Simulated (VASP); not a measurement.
# Li2RuN2 (P-3m1) in VASP: notebook

Runs on Li2RuN2. Level: LDA. Tasks: single point, relaxation of cell and atoms.

Program: VASP 6.6.1. These are calculated values, not measurements. Logs are shortened: lines on timing, memory, paths and dates and some standing lists are left out, and cuts for length are marked.

**1. The cell of the first run**

It takes space group P-3m1 (No. 164, trigonal). Conventional cell: a = 3.060 Å, b = 3.060 Å, c = 5.028 Å, α = 90.00°, β = 90.00°, γ = 120.00°. Li (site symmetry 3m) has 4 N at 1.91 to 2.10 Å and 3 Li at 2.23 Å and 3 Ru at 2.54 Å within 2.6 Å. Within 2.8 Å of Ru (site symmetry -3m) lie 6 N at 2.08 Å and 6 Li at 2.54 Å. N (site symmetry 3m) has 4 Li at 1.91 to 2.10 Å and 3 Ru at 2.08 Å within 2.5 Å.

**2. Single point, LDA**

Contents of INCAR:

```
SYSTEM = Li2RuN2
PREC     = Accurate       ! precision mode
ENCUT    = 520            ! plane-wave cutoff, eV
EDIFF    = 1E-6           ! SCF threshold, eV
ISMEAR   = 1              ! smearing method
SIGMA    = 0.15           ! smearing width, eV
LREAL    = .False.        ! projectors in reciprocal space
LASPH    = .True.         ! aspherical terms in the spheres
NELM     = 80             ! most SCF steps
ALGO     = Normal         ! electronic algorithm
ISIF     = 2              ! what is computed and relaxed
LWAVE    = .False.        ! write WAVECAR
LCHARG   = .True.         ! write CHGCAR
LELF     = .True.         ! ELF
LVHAR    = .True.       
NBANDS   = 23             ! bands
```

Contents of KPOINTS:

```
Automatic mesh
0
Gamma
  8 8 4
  0 0 0
```

Contents of POSCAR:

```
Li2RuN2
1.0
    3.0595522585      0.0000000000      0.0000000000
   -1.5297761293      2.6496499801      0.0000000000
    0.0000000000      0.0000000000      5.0281473802
Li Ru N
2 1 2
Direct
    0.6666666667      0.3333333333      0.3642630261
    0.3333333333      0.6666666667      0.6357369739
    0.0000000000      0.0000000000      0.0000000000
    0.6666666667      0.3333333333      0.7824326731
    0.3333333333      0.6666666667      0.2175673269
```

Potentials or basis: VASP PAW LDA potentials, release 64 (Li_sv, Ru_pv, N).

On the command line:

```
> cat potpaw_LDA.64/Li_sv/POTCAR potpaw_LDA.64/Ru_pv/POTCAR potpaw_LDA.64/N/POTCAR > POTCAR
> mpirun -np 1 vasp_std > vasp.out
```

OUTCAR:

```text
SYSTEM = Li2RuN2
   PREC = Accurate
   ENCUT = 520
   EDIFF = 1E-6
   ISMEAR = 1
   LREAL = .False.
   LASPH = .True.
   NELM = 80
   ISIF = 2

 ion  position               nearest neighbor table
   1  0.667  0.333  0.364-   5 1.91   5 1.91   5 1.91   4 2.10   2 2.23   2 2.23   2 2.23   3 2.54
                             3 2.54   3 2.54
   2  0.333  0.667  0.636-   4 1.91   4 1.91   4 1.91   5 2.10   1 2.23   1 2.23   1 2.23   3 2.54
                             3 2.54   3 2.54
   3  0.000  0.000  0.000-   4 2.08   5 2.08   4 2.08   5 2.08   4 2.08   5 2.08   1 2.54   2 2.54
                             2 2.54   1 2.54   1 2.54   2 2.54
   4  0.667  0.333  0.782-   2 1.91   2 1.91   2 1.91   3 2.08   3 2.08   3 2.08   1 2.10
   5  0.333  0.667  0.218-   1 1.91   1 1.91   1 1.91   3 2.08   3 2.08   3 2.08   2 2.10

  LATTYP: Found a hexagonal cell.
 ALAT       =     3.0595522585
 C/A-ratio  =     1.6434258857

  Lattice vectors:

 A1 = (   3.0595522585,   0.0000000000,   0.0000000000)
 A2 = (  -1.5297761293,   2.6496499801,   0.0000000000)
 A3 = (   0.0000000000,   0.0000000000,   5.0281473802)

Analysis of symmetry for initial positions (statically):
=====================================================================
 Subroutine PRICEL returns:
 Original cell was already a primitive cell.

 Routine SETGRP: Setting up the symmetry group for a
 hexagonal supercell.

 Subroutine GETGRP returns: Found 12 space group operations
 (whereof 12 operations were pure point group operations)
 out of a pool of 24 trial point group operations.

The static configuration has the point symmetry D_3d.

Analysis of symmetry for dynamics (positions and initial velocities):
=====================================================================
 Subroutine PRICEL returns:
 Original cell was already a primitive cell.

 Routine SETGRP: Setting up the symmetry group for a
 hexagonal supercell.

 Subroutine GETGRP returns: Found 12 space group operations
 (whereof 12 operations were pure point group operations)
 out of a pool of 24 trial point group operations.

The dynamic configuration has the point symmetry D_3d.

 Subroutine INISYM returns: Found 12 space group operations
 (whereof 12 operations are pure point group operations),
 and found     1 'primitive' translations

----------------------------------------------------------------------------------------

                                     Primitive cell

  volume of cell :      40.7619

  direct lattice vectors                    reciprocal lattice vectors
     3.059552259  0.000000000  0.000000000     0.326845210  0.188704170  0.000000000
    -1.529776129  2.649649980  0.000000000     0.000000000  0.377408340  0.000000000
     0.000000000  0.000000000  5.028147380     0.000000000  0.000000000  0.198880408

  length of vectors
     3.059552259  3.059552259  5.028147380     0.377408340  0.377408340  0.198880408

  position of ions in fractional coordinates (direct lattice)
     0.666666667  0.333333333  0.364263026
     0.333333333  0.666666667  0.635736974
     0.000000000  0.000000000  0.000000000
     0.666666667  0.333333333  0.782432673
     0.333333333  0.666666667  0.217567327

  ion indices of the primitive-cell ions
   primitive index   ion index
                 1           1
                 2           2
                 3           3
                 4           4
                 5           5

----------------------------------------------------------------------------------------

 KPOINTS: Automatic mesh

Automatic generation of k-mesh.
 Grid dimensions read from file:
 generate k-points for:    8    8    4

 Generating k-lattice:

  Cartesian coordinates                     Fractional coordinates (reciprocal lattice)
     0.040855651  0.023588021  0.000000000     0.125000000  0.000000000  0.000000000
     0.000000000  0.047176042  0.000000000     0.000000000  0.125000000  0.000000000
     0.000000000  0.000000000  0.049720102     0.000000000  0.000000000  0.250000000

  Length of vectors
     0.047176042  0.047176042  0.049720102

  Shift w.r.t. Gamma in fractional coordinates (k-lattice)
     0.000000000  0.000000000  0.000000000

 Subroutine IBZKPT returns following result:
 ===========================================

 Found     35 irreducible k-points:

 Following reciprocal coordinates:
            Coordinates               Weight
  0.000000  0.000000  0.000000      1.000000
  0.125000  0.000000  0.000000      6.000000
  0.250000  0.000000  0.000000      6.000000
  0.375000  0.000000  0.000000      6.000000
  0.500000  0.000000  0.000000      3.000000
  0.125000  0.125000  0.000000      6.000000
[... 16 lines left out ...]
 -0.125000  0.500000  0.250000     12.000000
  0.250000  0.250000  0.250000     12.000000
 [... further k-points ...]
   k-points           NKPTS =     35   k-points in BZ     NKDIM =     35   number of bands    NBANDS=     23
   number of dos      NEDOS =    301   number of ions     NIONS =      5
   total plane-waves  NPLWV =  23040
   dimension x,y,z NGX =    24 NGY =   24 NGZ =   40
   dimension x,y,z NGXF=    48 NGYF=   48 NGZF=   80
   ions per type =               2   1   2
   NGX,Y,Z   is equivalent  to a cutoff of  13.04, 13.04, 13.23 a.u.
   NGXF,Y,Z  is equivalent  to a cutoff of  26.08, 26.08, 26.45 a.u.
 SYSTEM =  Li2RuN2
   PREC   = accura    normal or accurate (medium, high low for compatibility)
   ISTART =      0    job   : 0-new  1-cont  2-samecut
   ICHARG =      2    charge: 1-file 2-atom 10-const
   ISPIN  =      1    spin polarized calculation?
   LNONCOLLINEAR =      F non collinear calculations
   LSORBIT =      F    spin-orbit coupling
   LASPH  =      T    aspherical Exc in radial PAW
   ENCUT  =  520.0 eV  38.22 Ry    6.18 a.u.   5.69  5.69  9.35*2*pi/ulx,y,z
   NELM   =     80;   NELMIN=  2; NELMDL= -5     # of ELM steps
   EDIFF  = 0.1E-05   stopping-criterion for ELM
   LREAL  =      F    real-space projection
   EDIFFG = 0.1E-04   stopping-criterion for IOM
   NSW    =      0    number of steps for IOM
   IBRION =     -1    ionic relax: 0-MD 1-quasi-New 2-CG
   NFREE  =      0    steps in history (QN), initial steepest desc. (CG)
   ISIF   =      2    stress and relaxation
   ISYM   =      2    0-nonsym 1-usesym 2-fastsym
   POTIM  = 0.5000    time-step for ionic-motion
   TEBEG  =    0.0;   TEEND  =   0.0 temperature during run
   PSTRESS=    0.0 pullay stress
   NELECT =      30.0000    total number of electrons
   NUPDOWN=      -1.0000    fix difference up-down
   EMIN   =  10.00;   EMAX   =-10.00  energy-range for DOS
   EFERMI =   0.00;   METHOD = LEGACY
   ISMEAR =     1;   SIGMA  =   0.15  broadening in eV -4-tet -1-fermi 0-gaus
   EFERMI_NEDOS =   21; number of points for ismear=-14 and -15
   IALGO  =     38    algorithm
   IMIX   =      4    mixing-type and parameters
     AMIX     =   0.40;   BMIX     =  1.00
     AMIX_MAG =   1.60;   BMIX_MAG =  1.00
  volume/ion in A,a.u.               =       8.15        55.01
  Fermi-wavevector in a.u.,A,eV,Ry     =   1.478077  2.793161 29.724815  2.184712
  Thomas-Fermi vector in A             =   2.592403
   LORBIT       =      0    0 simple, 1 ext, 2 COOP (PROOUT), +10 PAW based schemes
   GGA     = CA    functional components
   LHFCALC =     F    Hartree Fock is set to
   AEXX    =    0.0000 exact exchange contribution
   IVDW    =     0    specifies the selected vdW correction
   LEPSILON=     F    determine dielectric tensor
   LRPA    =     F    only Hartree local field effects (RPA)
 non-spin polarized calculation
 Methfessel and Paxton  Order N= 1 SIGMA  =   0.15
  energy-cutoff  :      520.00
  volume of cell :       40.76
 maximum number of plane-waves:      1111
 NGX is ok and might be reduce to    24

 number of electron      29.9999991 magnetization

 Free energy of the ion-electron system (eV)
  ---------------------------------------------------
  ext. energy  EPLUGINS =         0.00000000
  ---------------------------------------------------
  free energy    TOTEN  =       -34.22624217 eV

  energy without entropy =      -34.22550687  energy(sigma->0) =      -34.22599707

 E-fermi :   8.1903     XC(G=0): -12.4657

 val. band max:        8.1696160580   @ k =   0.3750   0.2500   0.2500
 cond. band min:       8.2272735790   @ k =   0.2500   0.1250   0.2500
 fundamental gap:      0.0576575210
 Fermi energy:         8.1902837457

 k-point     1 :       0.0000    0.0000    0.0000
  band No.  band energies     occupation
      1     -36.1044      2.00000
      2     -35.9011      2.00000
      3     -35.1485      2.00000
      4     -34.9844      2.00000
      5     -34.9844      2.00000
      6      -7.7561      2.00000
[... 15 lines left out ...]
     22      17.7458      0.00000
     23      19.5572      0.00000

 k-point     2 :       0.1250    0.0000    0.0000
  band No.  band energies     occupation
      1     -36.0946      2.00000
      2     -35.8999      2.00000
      3     -35.1486      2.00000
      4     -35.0222      2.00000
      5     -34.9936      2.00000
      6      -7.5392      2.00000
[... 15 lines left out ...]
     22      17.7475      0.00000
     23      19.7254      0.00000

 k-point     3 :       0.2500    0.0000    0.0000
  band No.  band energies     occupation
      1     -36.0687      2.00000
      2     -35.9006      2.00000
      3     -35.1499      2.00000
      4     -35.1103      2.00000
      5     -35.0159      2.00000
      6      -7.0058      2.00000
[... 15 lines left out ...]
     22      18.5669      0.00000
     23      19.7416      0.00000
[... 495 lines left out ...]
 k-point    23 :      -0.1250    0.5000    0.2500
  band No.  band energies     occupation
      1     -36.0137      2.00000
      2     -35.9226      2.00000
      3     -35.2168      2.00000
      4     -35.1452      2.00000
      5     -35.0673      2.00000
      6      -6.5275      2.00000
[... 15 lines left out ...]
     22      18.4253      0.00000
     23      19.7817      0.00000

 k-point    24 :       0.2500    0.2500    0.2500
  band No.  band energies     occupation
      1     -36.0090      2.00000
      2     -35.9271      2.00000
      3     -35.1881      2.00000
      4     -35.1477      2.00000
      5     -35.0943      2.00000
      6      -6.2418      2.00000
[... 15 lines left out ...]
     22      18.3258      0.00000
     23      20.2473      0.00000

 [... further k-points ...]
[... 5 lines left out ...]
  --------------------------------------------------------------------------------------
  -------------------------------------------------------------------------------------
  Total        1.1623853      1.1623853      1.1056965     -0.0000000      0.0000000      0.0000000
  in kB       45.6884387     45.6884387     43.4602425     -0.0000000      0.0000000      0.0000000
  external PRESSURE =      44.9457066 kB  Pullay stress =       0.0000000 kB

 VOLUME and BASIS-vectors are now :
 -----------------------------------------------------------------------------
  energy-cutoff  :      520.00
  volume of cell :       40.76
      direct lattice vectors                 reciprocal lattice vectors
     3.059552259  0.000000000  0.000000000     0.326845210  0.188704170  0.000000000
    -1.529776129  2.649649980  0.000000000     0.000000000  0.377408340  0.000000000
     0.000000000  0.000000000  5.028147380     0.000000000  0.000000000  0.198880408

 POSITION                                       TOTAL-FORCE (eV/Angst)
 -----------------------------------------------------------------------------------
      1.52978      0.88322      1.83157         0.000000     -0.000000      0.012291
     -0.00000      1.76643      3.19658        -0.000000      0.000000     -0.012291
      0.00000      0.00000      0.00000        -0.000000      0.000000      0.000000
      1.52978      0.88322      3.93419        -0.000000      0.000000     -0.026170
     -0.00000      1.76643      1.09396         0.000000      0.000000      0.026170
 -----------------------------------------------------------------------------------
    total drift:                                0.000000      0.000000      0.000000

  FREE ENERGIE OF THE ION-ELECTRON SYSTEM (eV)
  ---------------------------------------------------
  free  energy   TOTEN  =       -34.2262421727 eV

  energy  without entropy=      -34.2255068654  energy(sigma->0) =      -34.22599707
```

It took 24 s on 1 thread of Intel Xeon 8481C, shared host; peak memory 0.16 GiB.

What came out:

```yaml
Free_energy: -34.2262 eV
Largest_force: 0.026 eV/Å
Band_gap_on_the_k_mesh: zero (bands 15 and 16 overlap by 0.53 eV)
```

Forces on the atoms (eV/Å):
```
Li   0.000  0.000  0.012
Li   0.000  0.000 -0.012
Ru   0.000  0.000  0.000
N    0.000  0.000 -0.026
N    0.000  0.000  0.026
```

Levels at points of the mesh, in eV from the Fermi level:
```
           k point  band 13  band 14  band 15  band 16  band 17  band 18
(0.00, 0.00, 0.00)    -1.53    -1.47    -1.47    -0.48     3.32     3.32
(0.50, 0.00, 0.00)    -2.93    -1.59    -0.62     0.14     3.56     3.76
(0.00, 0.00, 0.50)    -2.08    -1.69    -1.69     0.46     3.75     3.75
(0.50, 0.00, 0.50)    -2.34    -1.95    -0.63     0.07     3.14     3.89
```

Caveat: the cutoff is under 1.25 times the usual one of these potentials, so pressure, stress and relaxed cells hold a basis-set (Pulay) error.

(Continued in part 2 of 3.)

The gap in the log of VASP goes by the Fermi energy; the results here count the filled bands.